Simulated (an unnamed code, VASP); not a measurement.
# One calculation of C, two programs

POSCAR

```
C
1.0
    2.4562275060      0.0000000000      0.0000000000
   -1.2281137530      2.1271554177      0.0000000000
    0.0000000000      0.0000000000     24.1339601687
C
4
Direct
    0.6666666667      0.3333333333      0.5704754400
    0.3333333333      0.6666666667      0.4295245600
    0.0000000000      0.0000000000      0.4295312300
    0.0000000000      0.0000000000      0.5704687700
```

INCAR.step1

```
PREC = Accurate ; ENCUT = 520
EDIFF = 1E-5 ; ISMEAR = -1
SIGMA = 0.05 ; LREAL = False
LASPH = True ; NELM = 80
ALGO = Normal ; ISIF = 2
LWAVE = True ; LCHARG = False
GGA = PE ; NBANDS = 16
```

Contents of INCAR.step2:

```
PREC = Accurate ; ENCUT = 520
EDIFF = 1E-6 ; ISMEAR = -1
SIGMA = 0.05 ; LREAL = False
LASPH = True ; NELM = 80
ALGO = Normal ; ISIF = 2
LWAVE = False ; LCHARG = False
GGA = PE ; LHFCALC = True
AEXX = 0.25 ; HFSCREEN = 0.4
PRECFOCK = Normal ; ISTART = 1
NBANDS = 16
```

The input KPOINTS:

```
regular mesh
0
Gamma
  6 6 1
```

The input input:

```
crystal:
  lattice:
    - [2.456227506, 0.0, 0.0]
    - [-1.228113753, 2.1271554177, 0.0]
    - [0.0, 0.0, 24.1339601687]
  atoms:
    - { symbol: C, position: [0.6666666667, 0.3333333333, 0.57047544] }
    - { symbol: C, position: [0.3333333333, 0.6666666667, 0.42952456] }
    - { symbol: C, position: [0.0, 0.0, 0.42953123] }
    - { symbol: C, position: [0.0, 0.0, 0.57046877] }
hamiltonian:
  xc: { exchange: pbe, correlation: pbe, exx: { coeff: 0.25, omega: 0.4 } }
  pseudopotentials: { kind: paw }
kpoints:
  mp_grid: { grid: [6, 6, 1] }
scf:
  occupations: { method: fermi_dirac, width: 0.05 }
output:
  forces: true
  stress: true
  eigenvalues: true
  write_density: true
  write_potential: true
  elf: true
  volumetric_format: npy
```

Alike in both runs: task single point; functional PBE-based screened hybrid with a share of 0.25 of exact exchange and HFSCREEN = 0.4; k mesh 6 × 6 × 1; occupations fermi-dirac, width 0.05 eV; no spin polarisation.

|  | VASP | unnamed code |
| --- | --- | --- |
| version | VASP 6.6.1 | unnamed code |
| potentials or method | VASP PAW PBE potentials, release 64 (C) | unnamed-code PAW |
| plane-wave cutoff (eV) | 520 | 420 |
| valence electrons in the cell | 16 | 16 |

|  | VASP | unnamed code | unnamed code less VASP |
| --- | --- | --- | --- |
| gap on the k mesh at the Fermi level (eV) | none | none | - |
| rms of the force components (eV/Å) | 0.024 | 0.024 | 0.0000 |

VASP's potentials were made for PBE, not for PBE-based screened hybrid. Atom by atom the forces differ by 0.000 eV/Å (rms over components). A gap of «none» marks a metal or a gap that the smearing closes.

The k mesh is coarse, so the values compare programs but aren't converged.

How long it took:

- unnamed code: 6.9 s of wall time on 1 NVIDIA H100 GPU, with 2 threads of an AMD EPYC 7R13 (Zen 3).

Each time is that of a single run on a host shared with other jobs, which can slow it. A time includes anything else that the run computed. The unnamed code was a development build. These times show the scale of the cost.
